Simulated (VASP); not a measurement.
**Mo: relaxation of cell and atoms with PBE**

The system is Mo.

```
Mo
1.0
     2.77579    0.00000    0.00000
    -1.38789    2.40390    0.00000
     0.00000    0.00000   19.27029
Mo
8
Direct
  0.00000 0.00000 0.68755
  0.33333 0.66667 0.81237
  0.66667 0.33333 0.93780
  0.33333 0.66667 0.06220
  0.66667 0.33333 0.18763
  0.00000 0.00000 0.31245
  0.33333 0.66667 0.43781
  0.66667 0.33333 0.56219
```

The cell was generated, and may not be a known phase.

| Item | Value |
| --- | --- |
| Program | VASP 6.6.1 |
| Task | relaxation of cell and atoms |
| Functional | PBE |
| Potentials or basis | VASP PAW PBE potentials, release 64 (Mo_sv) |
| Cutoff | 600 eV |
| k mesh | 18 × 18 × 2 |
| Occupations | gaussian, width 0.1 eV |
| Spin | no spin polarisation |
| Dipole correction | no |
| Further INCAR settings | ALGO = Fast; EDIFF = 1e-06; IBRION = 2; EDIFFG = -0.01; NSW = 100; ISIF = 3 |

The relaxed volume is 16.10 Å³/atom, the relaxed cell is a = 2.776 Å, b = 2.776 Å, c = 19.302 Å, α = 90.00°, β = 90.00°, γ = 120.00° and the space group after relaxing (to 0.1 Å) is P-3m1 (No. 164). The energy gained by relaxing is 0.6 meV/atom and the ionic steps are 12. The pressure after relaxing is 0.0 GPa, the largest force after relaxing is 0.003 eV/Å and the band gap on the k mesh is zero (bands 56 and 57 overlap by 1.59 eV).

Forces on the atoms (eV/Å):
```
Mo   0.000  0.000 -0.003
Mo   0.000  0.000 -0.001
Mo   0.000  0.000  0.003
Mo   0.000  0.000 -0.003
Mo   0.000  0.000  0.001
Mo   0.000  0.000  0.003
Mo   0.000  0.000 -0.001
Mo   0.000  0.000  0.001
```

The path:
```tsv
step	energy change (eV)	largest force (eV/Å)	pressure (GPa)	volume (Å³)
1	0.0000	0.2130	0.38	128.59
2	-0.0024	0.0773	-0.88	129.29
3	-0.0028	0.0843	-0.56	129.10
4	-0.0037	0.0889	0.41	128.62
5	-0.0041	0.0781	0.06	128.79
6	-0.0045	0.0406	0.01	128.81
7	-0.0047	0.0269	-0.01	128.83
8	-0.0048	0.0209	-0.01	128.82
9	-0.0048	0.0197	0.04	128.78
10	-0.0049	0.0108	-0.07	128.84
11	-0.0049	0.0093	-0.07	128.85
12	-0.0049	0.0033	0.01	128.80
```

Final structure:
```xyz
8
Lattice="2.7758 0.0000 0.0000 -1.3879 2.4039 0.0000 0.0000 0.0000 19.3017" Properties=species:S:1:pos:R:3 pbc="T T T"
Mo    1.3879    2.4039   13.2652
Mo    0.0000    1.6026   15.6671
Mo    1.3879    0.8013   18.0836
Mo    0.0000    1.6026    1.2181
Mo    1.3879    0.8013    3.6346
Mo    0.0000    0.0000    6.0365
Mo    0.0000    1.6026    8.4454
Mo    1.3879    0.8013   10.8562
```

Levels at points of the mesh, in eV from the Fermi level:
| k point | band 54 | band 55 | band 56 | band 57 | band 58 | band 59 |
| --- | --- | --- | --- | --- | --- | --- |
| (0.00, 0.00, 0.00) | -0.46 | -0.46 | -0.42 | -0.42 | -0.39 | -0.35 |
| (0.50, 0.00, 0.00) | 0.16 | 0.16 | 1.17 | 1.21 | 1.21 | 1.48 |
| (0.00, 0.00, 0.50) | -0.56 | -0.45 | -0.45 | -0.38 | -0.38 | -0.35 |
| (0.50, 0.00, 0.50) | 0.42 | 0.48 | 0.49 | 1.20 | 1.25 | 2.02 |

Run time: 54 min on 4 MPI ranks on Oxide Virtual Turin-like Processor, on a shared host, peak memory 0.65 GiB a rank.
